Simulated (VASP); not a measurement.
# NaH (Fm-3m) in VASP: a series of runs, part 3 of 3

VASP 6.6.1.

### 5 Single point, PBE-based global hybrid with 10 % exact exchange

Contents of POSCAR:

```
NaH
1.0
    0.0000000000      2.3975122917      2.3975122917
    2.3975122917      0.0000000000      2.3975122917
    2.3975122917      2.3975122917      0.0000000000
Na H
1 1
Direct
    0.0000000000      0.0000000000      0.0000000000
    0.5000000000      0.5000000000      0.5000000000
```

Contents of INCAR.step1:

```
ALGO = Normal ; EDIFF = 1E-5
ENCUT = 400 ; GGA = PE
GGA_COMPAT = False ; ISIF = 2
ISMEAR = 0 ; LASPH = True
LCHARG = False ; LREAL = False
LWAVE = True ; NBANDS = 11
NELM = 120 ; PREC = Accurate
SIGMA = 0.01
```

Contents of INCAR.step2:

```
AEXX = 0.1 ; ALGO = Normal
EDIFF = 1E-6 ; ENCUT = 400
GGA = PE ; GGA_COMPAT = False
ISIF = 2 ; ISMEAR = 0
ISTART = 1 ; LASPH = True
LCHARG = False ; LHFCALC = True
LREAL = False ; LWAVE = False
NBANDS = 11 ; NELM = 120
PREC = Accurate ; PRECFOCK = Normal
SIGMA = 0.01
```

Contents of KPOINTS:

```
k-points
0
Gamma
  4 4 4
```

Potentials or basis: VASP PAW PBE potentials, release 64 (Na_pv, H).

Launch:

```bash
$ cat potpaw_PBE.64/Na_pv/POTCAR potpaw_PBE.64/H/POTCAR > POTCAR
$ cp INCAR.step1 INCAR
$ mpirun -np 1 vasp_std > vasp.out
$ cp INCAR.step2 INCAR
$ mpirun -np 1 vasp_std > vasp.out
```

OUTCAR:

```text
AEXX = 0.1
   EDIFF = 1E-6
   ENCUT = 400
   GGA = PE
   ISIF = 2
   ISMEAR = 0
   ISTART = 1
   LASPH = True
   LHFCALC = True
   LREAL = False
   NELM = 120
   PREC = Accurate
   PRECFOCK = Normal

 ion  position               nearest neighbor table
   1  0.000  0.000  0.000-
   2  0.500  0.500  0.500-

  LATTYP: Found a face centered cubic cell.
 ALAT       =     4.7950245834

  Lattice vectors:

 A1 = (   0.0000000000,   2.3975122917,   2.3975122917)
 A2 = (   2.3975122917,   0.0000000000,   2.3975122917)
 A3 = (   2.3975122917,   2.3975122917,   0.0000000000)

Analysis of symmetry for initial positions (statically):
=====================================================================
 Subroutine PRICEL returns:
 Original cell was already a primitive cell.

 Routine SETGRP: Setting up the symmetry group for a
 face centered cubic supercell.

 Subroutine GETGRP returns: Found 48 space group operations
 (whereof 48 operations were pure point group operations)
 out of a pool of 48 trial point group operations.

The static configuration has the point symmetry O_h .

Analysis of symmetry for dynamics (positions and initial velocities):
=====================================================================
 Subroutine PRICEL returns:
 Original cell was already a primitive cell.

 Routine SETGRP: Setting up the symmetry group for a
 face centered cubic supercell.

 Subroutine GETGRP returns: Found 48 space group operations
 (whereof 48 operations were pure point group operations)
 out of a pool of 48 trial point group operations.

The dynamic configuration has the point symmetry O_h .

 Subroutine INISYM returns: Found 48 space group operations
 (whereof 48 operations are pure point group operations),
 and found     1 'primitive' translations

[... 111 lines left out ...]
   HFSCREENC=   0.0000 screening length for correlation (either q_TF or 0.3 A-1)
   ENCUTFOCK=  -1.0 apply spherical cutoff to Coloumb kernel
   IVDW    =     0    specifies the selected vdW correction
   LEPSILON=     F    determine dielectric tensor
   LRPA    =     F    only Hartree local field effects (RPA)
 non-spin polarized calculation
 Gauss-broadening in eV      SIGMA  =   0.01
  energy-cutoff  :      400.00
  volume of cell :       27.56
 maximum number of plane-waves:       531
 NGX is ok and might be reduce to    24

 number of electron       8.0000004 magnetization

 Free energy of the ion-electron system (eV)
  ---------------------------------------------------
  ext. energy  EPLUGINS =         0.00000000
  ---------------------------------------------------
  free energy    TOTEN  =        -5.49830439 eV

  energy without entropy =       -5.49830439  energy(sigma->0) =       -5.49830439

 E-fermi :  -1.3514     XC(G=0):  -7.1909

 val. band max:       -1.4938186818   @ k =  -0.2500   0.5000   0.2500
 cond. band min:       3.0187900284   @ k =   0.5000   0.0000   0.0000
 fundamental gap:      4.5126087102
 Fermi energy:        -1.3514478243

 k-point     1 :       0.0000    0.0000    0.0000
  band No.  band energies     occupation
      1     -24.4774      2.00000
      2     -24.4774      2.00000
      3     -24.4774      2.00000
      4      -5.3400      2.00000
      5      10.0653      0.00000
      6      15.1462      0.00000
      7      15.1462      0.00000
      8      15.1462      0.00000
      9      16.1393      0.00000
     10      16.1393      0.00000
     11      16.1393      0.00000
[... 85 lines left out ...]
 k-point     8 :      -0.2500    0.5000    0.2500
  band No.  band energies     occupation
      1     -24.5368      2.00000
      2     -24.5368      2.00000
      3     -24.5125      2.00000
      4      -1.4938      2.00000
      5       5.3351      0.00000
      6       5.3351      0.00000
      7       7.8383      0.00000
      8      16.1169      0.00000
      9      17.3888      0.00000
     10      17.3888      0.00000
     11      19.0892      0.00000

------------------------ aborting loop because EDIFF is reached ----------------------------------------

  FORCE on cell =-STRESS in cart. coord.  units (eV):
  Direction    XX          YY          ZZ          XY          YZ          ZX
  --------------------------------------------------------------------------------------
  -------------------------------------------------------------------------------------
  Total        0.0069904      0.0069904      0.0069904      0.0000000      0.0000000      0.0000000
  in kB        0.4063508      0.4063508      0.4063508      0.0000000      0.0000000      0.0000000
  external PRESSURE =       0.4063508 kB  Pullay stress =       0.0000000 kB

 VOLUME and BASIS-vectors are now :
 -----------------------------------------------------------------------------
  energy-cutoff  :      400.00
  volume of cell :       27.56
      direct lattice vectors                 reciprocal lattice vectors
     0.000000000  2.397512292  2.397512292    -0.208549504  0.208549504  0.208549504
     2.397512292  0.000000000  2.397512292     0.208549504 -0.208549504  0.208549504
     2.397512292  2.397512292  0.000000000     0.208549504  0.208549504 -0.208549504

 POSITION                                       TOTAL-FORCE (eV/Angst)
 -----------------------------------------------------------------------------------
      0.00000      0.00000      0.00000         0.000000      0.000000     -0.000000
      2.39751      2.39751      2.39751         0.000000     -0.000000      0.000000
 -----------------------------------------------------------------------------------
    total drift:                               -0.000000     -0.000000     -0.000000

  FREE ENERGIE OF THE ION-ELECTRON SYSTEM (eV)
  ---------------------------------------------------
  free  energy   TOTEN  =        -5.4983043902 eV

  energy  without entropy=       -5.4983043902  energy(sigma->0) =       -5.49830439
```

OUTCAR.step1:

```text
EDIFF = 1E-5
   ENCUT = 400
   GGA = PE
   ISIF = 2
   ISMEAR = 0
[... 315 lines left out ...]
 -----------------------------------------------------------------------------------
      0.00000      0.00000      0.00000         0.000000     -0.000000     -0.000000
      2.39751      2.39751      2.39751        -0.000000      0.000000      0.000000
 -----------------------------------------------------------------------------------
    total drift:                                0.000000     -0.000000     -0.000000

  FREE ENERGIE OF THE ION-ELECTRON SYSTEM (eV)
  ---------------------------------------------------
  free  energy   TOTEN  =        -5.0840011390 eV

  energy  without entropy=       -5.0840011390  energy(sigma->0) =       -5.08400114
```

OSZICAR.step1:

```text
N       E                     dE             d eps       ncg     rms          rms(c)
DAV:   1     0.384512020622E+02    0.38451E+02   -0.41279E+03   179   0.614E+02
DAV:   2    -0.443483254622E+01   -0.42886E+02   -0.42484E+02   185   0.182E+02
DAV:   3    -0.550295725942E+01   -0.10681E+01   -0.10669E+01   219   0.289E+01
DAV:   4    -0.550893604438E+01   -0.59788E-02   -0.59783E-02   228   0.218E+00
DAV:   5    -0.550899082873E+01   -0.54784E-04   -0.54784E-04   199   0.207E-01    0.319E+00
DAV:   6    -0.517236198636E+01    0.33663E+00   -0.32171E-01   202   0.278E+00    0.149E+00
DAV:   7    -0.507956783697E+01    0.92794E-01   -0.31800E-01   191   0.214E+00    0.349E-01
DAV:   8    -0.508401419911E+01   -0.44464E-02   -0.96474E-03   197   0.948E-01    0.646E-02
DAV:   9    -0.508401145774E+01    0.27414E-05   -0.10198E-03   211   0.338E-01    0.217E-02
DAV:  10    -0.508399880321E+01    0.12655E-04   -0.53067E-05   188   0.471E-02    0.412E-03
DAV:  11    -0.508400113900E+01   -0.23358E-05   -0.52726E-06   182   0.990E-03
   1 F= -.50840011E+01 E0= -.50840011E+01  d E =-.105702-102
```

Run time: 50 s. Hardware: 1 thread of Intel Xeon 8259CL, shared host; peak memory 0.13 GiB.

Results:

```yaml
Free_energy: -5.4983 eV
Pressure: 0.0 GPa
Band_gap_on_the_k_mesh: 4.51 eV (least direct gap 5.43 eV)
```

Levels at points of the mesh, in eV from the valence-band top:
```
           k point  band 2  band 3  band 4  band 5  band 6  band 7
(0.00, 0.00, 0.00)  -22.98  -22.98   -3.85   11.56   16.64   16.64
(0.50, 0.00, 0.00)  -22.99  -22.99   -0.92    4.51   11.80   14.41
(0.50, 0.50, 0.00)  -23.02  -23.02   -0.19    5.39   10.90   11.65
```

Caveat: the k points lie up to 0.57 Å⁻¹ apart; the structure was generated, so it needn't be the stable form of NaH; the PAW data sets were made with another functional, which shifts forces and pressure a little.

### 6 Summary

```tsv
level	k mesh	cutoff (eV)	smearing	grid for exact exchange (PRECFOCK)	share of exact exchange	screening parameter	gap on the mesh (eV)	pressure (GPa)
r2SCAN	6 × 6 × 6	550	methfessel-paxton 0.2 eV	-	-	-	4.46	-0.3
r2SCAN	6 × 6 × 6	550	methfessel-paxton 0.5 eV	-	-	-	4.46	-0.3
PBE-based screened hybrid with 40 % exact exchange	4 × 4 × 4	400	gaussian 0.01 eV	Normal	0.4	0.2078 1/Å	5.49	-0.6
PBE-based global hybrid with 10 % exact exchange	4 × 4 × 4	400	gaussian 0.01 eV	Normal	0.1	-	4.51	0.0
```

Alike in all rows: task single point; potentials or basis VASP PAW PBE potentials, release 64 (Na_pv, H); no spin polarisation; cell as given.

Caveats: some runs use coarse meshes; the structure was generated, so it needn't be the stable form of NaH; the PAW data sets were made with another functional, which shifts forces and pressure a little.

Total energies depend on the potentials used, so only differences within one code and one set of settings carry meaning.
